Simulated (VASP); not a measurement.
# Br (R-3m) in VASP: further runs, part 2 of 2

VASP 6.6.1.

**3. Single point, PBEsol**

Input file INCAR:

```
SYSTEM = Br
PREC = Accurate
ENCUT = 500
EDIFF = 1E-6
ISMEAR = 0
SIGMA = 0.1
LREAL = .FALSE.
LASPH = .TRUE.
NELM = 120
ALGO = Normal
ISIF = 2
LWAVE = .FALSE.
LCHARG = .TRUE.
GGA = PS
LELF = .TRUE.
LVHAR = .TRUE.
NBANDS = 14
GGA_COMPAT = .FALSE.
```

Input file KPOINTS:

```
Automatic mesh
0
G
  6 6 6
  0 0 0
```

Input file POSCAR:

```
Br
1.0
    2.1440958334      1.2378943066      3.4470674544
   -2.1440958334      1.2378943066      3.4470674544
    0.0000000000     -2.4757886132      3.4470674544
Br
2
Direct
    0.2502108813      0.2502108813      0.2502108813
    0.7497891187      0.7497891187      0.7497891187
```

Potentials or basis: VASP PAW PBE potentials, release 64 (Br).

Started as:

```
$ cat potpaw_PBE.64/Br/POTCAR > POTCAR
$ mpirun -np 1 vasp_std > vasp.out
```

OUTCAR:

```text
SYSTEM = Br
   PREC = Accurate
   ENCUT = 500
   EDIFF = 1E-6
   ISMEAR = 0
   LREAL = .FALSE.
   LASPH = .TRUE.
   NELM = 120
   ISIF = 2
   GGA = PS

 ion  position               nearest neighbor table
   1  0.250  0.250  0.250-
   2  0.750  0.750  0.750-

  LATTYP: Found a trigonal (rhomboedric) cell.
 ALAT       =     4.2440314905
 COS(alpha) =     0.4895406231

  Lattice vectors:

 A1 = (   2.1440958334,   1.2378943066,   3.4470674544)
 A2 = (  -2.1440958334,   1.2378943066,   3.4470674544)
 A3 = (   0.0000000000,  -2.4757886132,   3.4470674544)

Analysis of symmetry for initial positions (statically):
=====================================================================
 Subroutine PRICEL returns:
 Original cell was already a primitive cell.

 Routine SETGRP: Setting up the symmetry group for a
 trigonal (rhombohedral) supercell.

 Subroutine GETGRP returns: Found 12 space group operations
 (whereof 12 operations were pure point group operations)
 out of a pool of 12 trial point group operations.

The static configuration has the point symmetry D_3d.

Analysis of symmetry for dynamics (positions and initial velocities):
=====================================================================
 Subroutine PRICEL returns:
 Original cell was already a primitive cell.

 Routine SETGRP: Setting up the symmetry group for a
 trigonal (rhombohedral) supercell.

 Subroutine GETGRP returns: Found 12 space group operations
 (whereof 12 operations were pure point group operations)
 out of a pool of 12 trial point group operations.

The dynamic configuration has the point symmetry D_3d.

 Subroutine INISYM returns: Found 12 space group operations
 (whereof 12 operations are pure point group operations),
 and found     1 'primitive' translations

----------------------------------------------------------------------------------------

                                     Primitive cell

  volume of cell :      54.8945

[... 117 lines left out ...]
   LEPSILON=     F    determine dielectric tensor
   LRPA    =     F    only Hartree local field effects (RPA)
 non-spin polarized calculation
 Gauss-broadening in eV      SIGMA  =   0.10
  energy-cutoff  :      500.00
  volume of cell :       54.89
 maximum number of plane-waves:      1405
   NGX = 15   NGY = 15   NGZ = 15

 number of electron      14.0000004 magnetization

 Free energy of the ion-electron system (eV)
  ---------------------------------------------------
  ext. energy  EPLUGINS =         0.00000000
  ---------------------------------------------------
  free energy    TOTEN  =        -2.93787029 eV

  energy without entropy =       -2.91911547  energy(sigma->0) =       -2.92849288

 E-fermi :   1.8764     XC(G=0):  -9.1533

 val. band max:        1.8753822685   @ k =   0.5000   0.5000   0.1667
 cond. band min:       1.8919899946   @ k =  -0.3333  -0.3333   0.1667
 fundamental gap:      0.0166077262
 Fermi energy:         1.8763929425

 k-point     1 :       0.0000    0.0000    0.0000
  band No.  band energies     occupation
      1     -14.3224      2.00000
      2     -11.2502      2.00000
      3      -1.5245      2.00000
      4      -1.5245      2.00000
      5      -1.4135      2.00000
      6       1.6553      1.99823
      7       1.7051      1.98457
      8       1.7051      1.98457
      9       8.1759      0.00000
     10       8.9293      0.00000
     11       8.9293      0.00000
     12       9.1188      0.00000
     13      10.4401      0.00000
     14      10.4401      0.00000
[... 377 lines left out ...]
      1     -13.0263      2.00000
      2     -12.5231      2.00000
      3      -3.4882      2.00000
      4      -2.8892      2.00000
      5      -1.5261      2.00000
      6       0.8204      2.00000
      7       2.5883      0.00000
      8       2.9193      0.00000
      9       7.7536      0.00000
     10      10.6918      0.00000
     11      12.2073      0.00000
     12      13.1566      0.00000
     13      14.3539      0.00000
     14      15.6829      0.00000

 [... further k-points ...]

------------------------ aborting loop because EDIFF is reached ----------------------------------------

  FORCE on cell =-STRESS in cart. coord.  units (eV):
  Direction    XX          YY          ZZ          XY          YZ          ZX
  --------------------------------------------------------------------------------------
  -------------------------------------------------------------------------------------
  Total        0.0779209      0.0779209      0.0534234     -0.0000000     -0.0000000      0.0000000
  in kB        2.2742362      2.2742362      1.5592411     -0.0000000     -0.0000000      0.0000000
  external PRESSURE =       2.0359045 kB  Pullay stress =       0.0000000 kB

 VOLUME and BASIS-vectors are now :
 -----------------------------------------------------------------------------
  energy-cutoff  :      500.00
  volume of cell :       54.89
      direct lattice vectors                 reciprocal lattice vectors
     2.144095833  1.237894307  3.447067454     0.233198532  0.134637235  0.096700554
    -2.144095833  1.237894307  3.447067454    -0.233198532  0.134637235  0.096700554
     0.000000000 -2.475788613  3.447067454     0.000000000 -0.269274470  0.096700554

 POSITION                                       TOTAL-FORCE (eV/Angst)
 -----------------------------------------------------------------------------------
      0.00000      0.00000      2.58748         0.000000     -0.000000     -0.017765
      0.00000      0.00000      7.75372         0.000000      0.000000      0.017765
 -----------------------------------------------------------------------------------
    total drift:                                0.000000      0.000000     -0.000000

  FREE ENERGIE OF THE ION-ELECTRON SYSTEM (eV)
  ---------------------------------------------------
  free  energy   TOTEN  =        -2.9378702868 eV

  energy  without entropy=       -2.9191154743  energy(sigma->0) =       -2.92849288
```

stdout:

```text
POSCAR found type information on POSCAR Br
 POSCAR found :  1 types and       2 ions
 scaLAPACK will be used
 -----------------------------------------------------------------------------
|                                                                             |
|                                                                             |
|     You enforced a specific xc type in the INCAR file but a different       |
|     I HOPE YOU KNOW WHAT YOU ARE DOING!                                     |
|                                                                             |
 -----------------------------------------------------------------------------

 LDA part: xc-table for (Slater+PW92), standard interpolation
 POSCAR, INCAR and KPOINTS ok, starting setup
 FFT: planning ... GRIDC
 FFT: planning ... GRID_SOFT
 FFT: planning ... GRID
 WAVECAR not read
 entering main loop
```

It took 15 s on 1 thread of Intel Xeon (Emerald Rapids), shared host; peak memory 0.17 GiB.

What came out:

```yaml
Free_energy: -2.9379 eV
Pressure: 0.2 GPa
Largest_force: 0.018 eV/Å
Band_gap_on_the_k_mesh: zero (bands 7 and 8 overlap by 3.10 eV)
```

Forces on the atoms (eV/Å):
```
Br   0.000  0.000 -0.018
Br   0.000  0.000  0.018
```

Caveat: the PAW data sets were made with another functional, which shifts forces and pressure a little.

The gap in the log of VASP goes by the Fermi energy; the results here count the filled bands.